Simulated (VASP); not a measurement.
# SnO2 (Cm) in VASP: further runs

Runs on SnO2. Level: PBEsol. Tasks: single point.

Program: VASP 6.6.1. These are calculated values, not measurements. Logs are shortened: lines on timing, memory, paths and dates and some standing lists are left out, and cuts for length are marked.

**1. The cell of the first run**

The structure is monoclinic, space group Cm (No. 8). Conventional cell: a = 11.003 Å, b = 4.011 Å, c = 4.011 Å, α = 90.00°, β = 111.38°, γ = 90.00°. Within 2.7 Å of Sn (site symmetry m) lie 6 O at 2.06 to 2.22 Å. Sn (site symmetry m) has 5 O at 2.06 to 2.08 Å within 2.7 Å. Within 2.9 Å of O (site symmetry m) lie 2 Sn at 2.22 Å and 5 O at 2.31 to 2.89 Å. O (site symmetry m) has 3 Sn at 2.06 to 2.08 Å within 2.7 Å. O (site symmetry m) has 3 Sn at 2.06 to 2.08 Å and 4 O at 2.31 to 2.56 Å within 2.7 Å. O (site symmetry m) has 3 Sn at 2.06 to 2.08 Å and 4 O at 2.56 to 2.76 Å within 2.8 Å.

**2. Single point, PBEsol (atom 3 (O) moved by -0.870 Å along [0 1 0] and -0.870 Å along [0 0 1])**

The input, INCAR:

```
PREC = Accurate ; ENCUT = 520
EDIFF = 1E-6 ; ISMEAR = 0
SIGMA = 0.05 ; LREAL = F
LASPH = T ; NELM = 80
ALGO = Normal ; ISIF = 2
LWAVE = F ; LCHARG = F
GGA = PS ; NBANDS = 35
```

The input, KPOINTS:

```
regular mesh
0
Gamma
  10 10 10
```

The input, POSCAR:

```
SnO2
1.0
   -2.0054999738      2.0054999738      5.1227446880
    2.0054999738     -2.0054999738      5.1227446880
    2.0054999738      2.0054999738     -5.1227446880
Sn O
2 4
Direct
    0.7500000000      0.2500000000      0.5000000000
    0.0000000000      0.0000000000      0.0000000000
    0.4952622865      0.7121658047     -0.2169035182
    0.9529187786      0.4529187786      0.5000000000
    0.2029187786      0.2029187786      0.0000000000
    0.5470812214      0.0470812214      0.5000000000
```

Potentials or basis: VASP PAW PBE potentials, release 64 (Sn_d, O).

On the command line:

```bash
> cat potpaw_PBE.64/Sn_d/POTCAR potpaw_PBE.64/O/POTCAR > POTCAR
> mpirun -np 1 vasp_std > vasp.out
```

OUTCAR:

```text
PREC = Accurate
   ENCUT = 520
   EDIFF = 1E-6
   ISMEAR = 0
   LREAL = F
   LASPH = T
   NELM = 80
   ISIF = 2
   GGA = PS

 ion  position               nearest neighbor table
   1  0.750  0.250  0.500-   5 2.06   5 2.06   6 2.08   4 2.08   3 2.22   3 2.22   2 3.25   2 3.25
                             2 3.25   2 3.25
   2  0.000  0.000  0.000-   6 2.06   4 2.06   6 2.06   4 2.06   5 2.08   1 3.25   1 3.25   1 3.25
                             1 3.25
   3  0.495  0.712  0.783-   1 2.22   1 2.22
   4  0.953  0.453  0.500-   2 2.06   2 2.06   1 2.08
   5  0.203  0.203  0.000-   1 2.06   1 2.06   2 2.08
   6  0.547  0.047  0.500-   2 2.06   2 2.06   1 2.08

  LATTYP: Found a body centered tetragonal cell.
 ALAT       =     4.0109999476
 C/A-ratio  =     2.5543479207

  Lattice vectors:

 A1 = (  -2.0054999738,   2.0054999738,   5.1227446880)
 A2 = (   2.0054999738,  -2.0054999738,   5.1227446880)
 A3 = (   2.0054999738,   2.0054999738,  -5.1227446880)

Analysis of symmetry for initial positions (statically):
=====================================================================
 Subroutine PRICEL returns:
 Original cell was already a primitive cell.

 Routine SETGRP: Setting up the symmetry group for a
 body centered tetragonal supercell.

 Subroutine GETGRP returns: Found  2 space group operations
 (whereof  2 operations were pure point group operations)
 out of a pool of 16 trial point group operations.

The static configuration has the point symmetry C_1h.

Analysis of symmetry for dynamics (positions and initial velocities):
=====================================================================
 Subroutine PRICEL returns:
 Original cell was already a primitive cell.

 Routine SETGRP: Setting up the symmetry group for a
 body centered tetragonal supercell.

 Subroutine GETGRP returns: Found  2 space group operations
 (whereof  2 operations were pure point group operations)
 out of a pool of 16 trial point group operations.

The dynamic configuration has the point symmetry C_1h.

 Subroutine INISYM returns: Found  2 space group operations
 (whereof  2 operations are pure point group operations),
 and found     1 'primitive' translations

----------------------------------------------------------------------------------------

                                     Primitive cell

  volume of cell :      82.4153

  direct lattice vectors                    reciprocal lattice vectors
    -2.005499974  2.005499974  5.122744688     0.000000000  0.249314389  0.097603927
     2.005499974 -2.005499974  5.122744688     0.249314389  0.000000000  0.097603927
     2.005499974  2.005499974 -5.122744688     0.249314389  0.249314389  0.000000000

  length of vectors
     5.855473800  5.855473800  5.855473800     0.267739035  0.267739035  0.352583790

  position of ions in fractional coordinates (direct lattice)
     0.750000000  0.250000000  0.500000000
     0.000000000  0.000000000  0.000000000
     0.495262287  0.712165805  0.783096482
     0.952918779  0.452918779  0.500000000
     0.202918779  0.202918779  0.000000000
     0.547081221  0.047081221  0.500000000

  ion indices of the primitive-cell ions
   primitive index   ion index
                 1           1
                 2           2
                 3           3
                 4           4
                 5           5
                 6           6

----------------------------------------------------------------------------------------

 KPOINTS: regular mesh

Automatic generation of k-mesh.
 Grid dimensions read from file:
 generate k-points for:   10   10   10

 Generating k-lattice:

  Cartesian coordinates                     Fractional coordinates (reciprocal lattice)
     0.000000000  0.024931439  0.009760393     0.100000000 -0.000000000  0.000000000
     0.024931439  0.000000000  0.009760393    -0.000000000  0.100000000  0.000000000
     0.024931439  0.024931439  0.000000000     0.000000000  0.000000000  0.100000000

  Length of vectors
     0.026773904  0.026773904  0.035258379

  Shift w.r.t. Gamma in fractional coordinates (k-lattice)
     0.000000000  0.000000000  0.000000000

 Subroutine IBZKPT returns following result:
 ===========================================

 Found    282 irreducible k-points:

 Following reciprocal coordinates:
            Coordinates               Weight
  0.000000  0.000000  0.000000      1.000000
  0.100000  0.000000  0.000000      2.000000
  0.000000  0.100000  0.000000      4.000000
  0.000000  0.100000 -0.100000      2.000000
  0.200000  0.000000  0.000000      2.000000
  0.000000  0.200000  0.000000      4.000000
[... 16 lines left out ...]
  0.300000  0.100000 -0.000000      4.000000
  0.000000  0.400000 -0.100000      4.000000
 [... further k-points ...]
   k-points           NKPTS =    282   k-points in BZ     NKDIM =    282   number of bands    NBANDS=     35
   number of dos      NEDOS =    301   number of ions     NIONS =      6
   total plane-waves  NPLWV = 110592
   dimension x,y,z NGX =    48 NGY =   48 NGZ =   48
   dimension x,y,z NGXF=    96 NGYF=   96 NGZF=   96
   ions per type =               2   4
   NGX,Y,Z   is equivalent  to a cutoff of  13.63, 13.63, 13.63 a.u.
   NGXF,Y,Z  is equivalent  to a cutoff of  27.26, 27.26, 27.26 a.u.
 SYSTEM =  unknown system
   PREC   = accura    normal or accurate (medium, high low for compatibility)
   ISTART =      0    job   : 0-new  1-cont  2-samecut
   ICHARG =      2    charge: 1-file 2-atom 10-const
   ISPIN  =      1    spin polarized calculation?
   LNONCOLLINEAR =      F non collinear calculations
   LSORBIT =      F    spin-orbit coupling
   LASPH  =      T    aspherical Exc in radial PAW
   ENCUT  =  520.0 eV  38.22 Ry    6.18 a.u.  10.89 10.89 10.89*2*pi/ulx,y,z
   NELM   =     80;   NELMIN=  2; NELMDL= -5     # of ELM steps
   EDIFF  = 0.1E-05   stopping-criterion for ELM
   LREAL  =      F    real-space projection
   EDIFFG = 0.1E-04   stopping-criterion for IOM
   NSW    =      0    number of steps for IOM
   IBRION =     -1    ionic relax: 0-MD 1-quasi-New 2-CG
   NFREE  =      0    steps in history (QN), initial steepest desc. (CG)
   ISIF   =      2    stress and relaxation
   ISYM   =      2    0-nonsym 1-usesym 2-fastsym
   POTIM  = 0.5000    time-step for ionic-motion
   TEBEG  =    0.0;   TEEND  =   0.0 temperature during run
   PSTRESS=    0.0 pullay stress
   NELECT =      52.0000    total number of electrons
   NUPDOWN=      -1.0000    fix difference up-down
   EMIN   =  10.00;   EMAX   =-10.00  energy-range for DOS
   EFERMI =   0.00;   METHOD = LEGACY
   ISMEAR =     0;   SIGMA  =   0.05  broadening in eV -4-tet -1-fermi 0-gaus
   EFERMI_NEDOS =   21; number of points for ismear=-14 and -15
   IALGO  =     38    algorithm
   IMIX   =      4    mixing-type and parameters
     AMIX     =   0.40;   BMIX     =  1.00
     AMIX_MAG =   1.60;   BMIX_MAG =  1.00
  volume/ion in A,a.u.               =      13.74        92.69
  Fermi-wavevector in a.u.,A,eV,Ry     =   1.404128  2.653417 26.824901  1.971575
  Thomas-Fermi vector in A             =   2.526720
   LORBIT       =      0    0 simple, 1 ext, 2 COOP (PROOUT), +10 PAW based schemes
   GGA     = PS    functional components
   LHFCALC =     F    Hartree Fock is set to
   AEXX    =    0.0000 exact exchange contribution
   IVDW    =     0    specifies the selected vdW correction
   LEPSILON=     F    determine dielectric tensor
   LRPA    =     F    only Hartree local field effects (RPA)
 non-spin polarized calculation
 Gauss-broadening in eV      SIGMA  =   0.05
  energy-cutoff  :      520.00
  volume of cell :       82.42
 maximum number of plane-waves:      2260
 NGX is ok and might be reduce to    48

 number of electron      52.0000004 magnetization

 Free energy of the ion-electron system (eV)
  ---------------------------------------------------
  ext. energy  EPLUGINS =         0.00000000
  ---------------------------------------------------
  free energy    TOTEN  =       -35.95494710 eV

  energy without entropy =      -35.95358493  energy(sigma->0) =      -35.95426602

 E-fermi :   5.3694     XC(G=0): -10.6954

 val. band max:        5.3594700197   @ k =   0.5000   0.4000   0.0000
 cond. band min:       5.3840937166   @ k =   0.4000   0.3000   0.1000
 fundamental gap:      0.0246236968
 Fermi energy:         5.3694393877

 k-point     1 :       0.0000    0.0000    0.0000
  band No.  band energies     occupation
      1     -16.8471      2.00000
      2     -16.5965      2.00000
      3     -16.1197      2.00000
      4     -16.0824      2.00000
      5     -15.9344      2.00000
      6     -15.8160      2.00000
[... 27 lines left out ...]
     34      15.4468      0.00000
     35      15.5607      0.00000

 k-point     2 :       0.1000    0.0000    0.0000
  band No.  band energies     occupation
      1     -16.8427      2.00000
      2     -16.5713      2.00000
      3     -16.1200      2.00000
      4     -16.0935      2.00000
      5     -15.9360      2.00000
      6     -15.8157      2.00000
[... 27 lines left out ...]
     34      15.3340      0.00000
     35      15.7967      0.00000

 k-point     3 :       0.0000    0.1000    0.0000
  band No.  band energies     occupation
      1     -16.8202      2.00000
      2     -16.5950      2.00000
      3     -16.1329      2.00000
      4     -16.0824      2.00000
      5     -15.9363      2.00000
      6     -15.8183      2.00000
[... 27 lines left out ...]
     34      15.1079      0.00000
     35      15.7276      0.00000
[... 723 lines left out ...]
 k-point    23 :       0.3000    0.1000   -0.0000
  band No.  band energies     occupation
      1     -16.7981      2.00000
      2     -16.4175      2.00000
      3     -16.1587      2.00000
      4     -16.1224      2.00000
      5     -15.9471      2.00000
      6     -15.7369      2.00000
[... 27 lines left out ...]
     34      15.4387      0.00000
     35      16.1210      0.00000

 k-point    24 :       0.0000    0.4000   -0.1000
  band No.  band energies     occupation
      1     -16.6854      2.00000
      2     -16.5217      2.00000
      3     -16.2152      2.00000
      4     -16.0887      2.00000
      5     -15.9479      2.00000
      6     -15.7857      2.00000
[... 27 lines left out ...]
     34      14.9958      0.00000
     35      15.8831      0.00000

 [... further k-points ...]

------------------------ aborting loop because EDIFF is reached ----------------------------------------

  FORCE on cell =-STRESS in cart. coord.  units (eV):
  Direction    XX          YY          ZZ          XY          YZ          ZX
  --------------------------------------------------------------------------------------
  -------------------------------------------------------------------------------------
  Total        0.0682371     -0.9219321      0.6684261      0.0000000     -1.4461078      0.0000000
  in kB        1.3265487    -17.9226198     12.9943927      0.0000000    -28.1127433      0.0000000
  external PRESSURE =      -1.2005595 kB  Pullay stress =       0.0000000 kB

 VOLUME and BASIS-vectors are now :
 -----------------------------------------------------------------------------
  energy-cutoff  :      520.00
  volume of cell :       82.42
      direct lattice vectors                 reciprocal lattice vectors
    -2.005499974  2.005499974  5.122744688     0.000000000  0.249314389  0.097603927
     2.005499974 -2.005499974  5.122744688     0.249314389  0.000000000  0.097603927
     2.005499974  2.005499974 -5.122744688     0.249314389  0.249314389  0.000000000

 POSITION                                       TOTAL-FORCE (eV/Angst)
 -----------------------------------------------------------------------------------
      0.00000      2.00550      2.56137         0.000000     -0.966735     -1.450897
      0.00000      0.00000      0.00000         0.000000     -0.251733      1.608727
      2.00550      1.13550      2.17374        -0.000000      3.494645      3.088911
      0.00000      2.00550      4.64037        -0.000000      0.054561     -1.200463
      0.00000      0.00000      2.07900         0.000000     -2.495449     -0.275882
      0.00000      2.00550      0.48237         0.000000      0.164712     -1.770396
 -----------------------------------------------------------------------------------
    total drift:                                0.000001     -0.000084     -0.000205

  FREE ENERGIE OF THE ION-ELECTRON SYSTEM (eV)
  ---------------------------------------------------
  free  energy   TOTEN  =       -35.9549471045 eV

  energy  without entropy=      -35.9535849284  energy(sigma->0) =      -35.95426602
```

It took 19 min on 1 thread of AMD EPYC 9R45 (Zen 5), shared host; peak memory 0.74 GiB.

Results:

```
Free energy            : -35.9549 eV
Pressure               : -0.1 GPa
Largest force          : 4.664 eV/Å
Band gap on the k mesh : zero (bands 26 and 27 overlap by 0.27 eV)
```

Forces in eV/Å, atoms in the order of the input:
```
Sn   0.000 -0.967 -1.451
Sn   0.000 -0.252  1.609
O    0.000  3.495  3.089
O    0.000  0.055 -1.200
O    0.000 -2.495 -0.276
O    0.000  0.165 -1.770
```

Stress tensor (GPa, compression positive):
```
 0.13  0.00  0.00
 0.00 -1.79 -2.81
 0.00 -2.81  1.30
```

Caveat: the cell differs from its parent crystal (atom 3 (O) moved by -0.870 Å along [0 1 0] and -0.870 Å along [0 0 1]); semilocal functionals underestimate gaps, and a narrow one can read as zero; the PAW data sets were made with another functional, which shifts forces and pressure a little; spin-orbit coupling is left out, which moves the levels of the heavy elements.

**3. Single point, PBEsol (atom 3 (O) moved by -0.290 Å along [0 1 0] and +0.870 Å along [0 0 1])**

The input, INCAR:

```
SYSTEM = SnO2
ALGO = Normal
EDIFF = 1E-7
ENCUT = 520
GGA = PS
ISIF = 2
ISMEAR = 0
LASPH = .True.
LCHARG = .False.
LREAL = .False.
LWAVE = .False.
NBANDS = 35
NELM = 100
PREC = Accurate
SIGMA = 0.05
```

The input, KPOINTS:

```
k-points
0
Gamma
  10 10 10
  0 0 0
```

POSCAR, as its differences from that of step 2:

```diff
@@ -10,3 +10,3 @@
     0.0000000000      0.0000000000      0.0000000000
-    0.4952622865      0.7121658047     -0.2169035182
+    0.8096954654      0.8819966381     -0.0723011727
     0.9529187786      0.4529187786      0.5000000000
```

Potentials or basis: VASP PAW PBE potentials, release 64 (Sn_d, O).

On the command line:

```bash
> cat potpaw_PBE.64/Sn_d/POTCAR potpaw_PBE.64/O/POTCAR > POTCAR
> mpirun -np 1 vasp_std > vasp.out
```

Run time: 23 min. Hardware: 1 thread of AMD EPYC 9R45 (Zen 5), shared host; peak memory 0.75 GiB.

Results (log left out):

```
Free energy            : -17.7420 eV
Pressure               : 83.0 GPa
Largest force          : 96.344 eV/Å
Band gap on the k mesh : 0.09 eV (least direct gap 0.50 eV)
```

Forces in eV/Å, atoms in the order of the input:
```
Sn    0.000  -0.656   2.283
Sn    0.000  21.042  87.436
O     0.000 -20.501 -94.137
O     0.000   1.051   1.122
O     0.000  -0.235   0.641
O     0.000  -0.701   2.655
```

Stress tensor (GPa, compression positive):
```
 22.99   0.00   0.00
  0.00  22.66  50.65
  0.00  50.65 203.47
```

Levels at points of the mesh, in eV from the valence-band top:
```tsv
k point	band 23	band 24	band 25	band 26	band 27	band 28	band 29	band 30
(0.00, 0.00, 0.00)	-1.84	-1.62	-0.97	-0.42	0.09	5.44	5.95	7.48
(0.50, 0.00, 0.00)	-1.61	-1.27	-1.19	-0.65	2.69	4.97	5.24	6.51
(0.00, 0.50, 0.00)	-1.96	-1.61	-1.02	-0.57	1.53	4.06	5.67	7.93
(0.00, 0.50, 0.50)	-1.78	-1.62	-1.12	-0.59	2.64	4.80	5.12	6.71
(0.50, 0.50, 0.00)	-1.76	-1.68	-0.85	-0.63	3.10	3.41	6.43	7.74
(0.50, 0.50, 0.50)	-1.85	-1.84	-0.98	-0.50	1.69	4.94	5.75	6.20
```

Caveat: the cell differs from its parent crystal (atom 3 (O) moved by -0.290 Å along [0 1 0] and +0.870 Å along [0 0 1]); atoms lie so close that the PAW spheres overlap strongly, which falsifies energies and pressures; the stress differs along the axes, from 23 to 203 GPa; semilocal functionals underestimate gaps, and a narrow one can read as zero; the PAW data sets were made with another functional, which shifts forces and pressure a little; spin-orbit coupling is left out, which moves the levels of the heavy elements.

(Part 1 of 2 ends here.)

The gap in the log of VASP goes by the Fermi energy; the results here count the filled bands.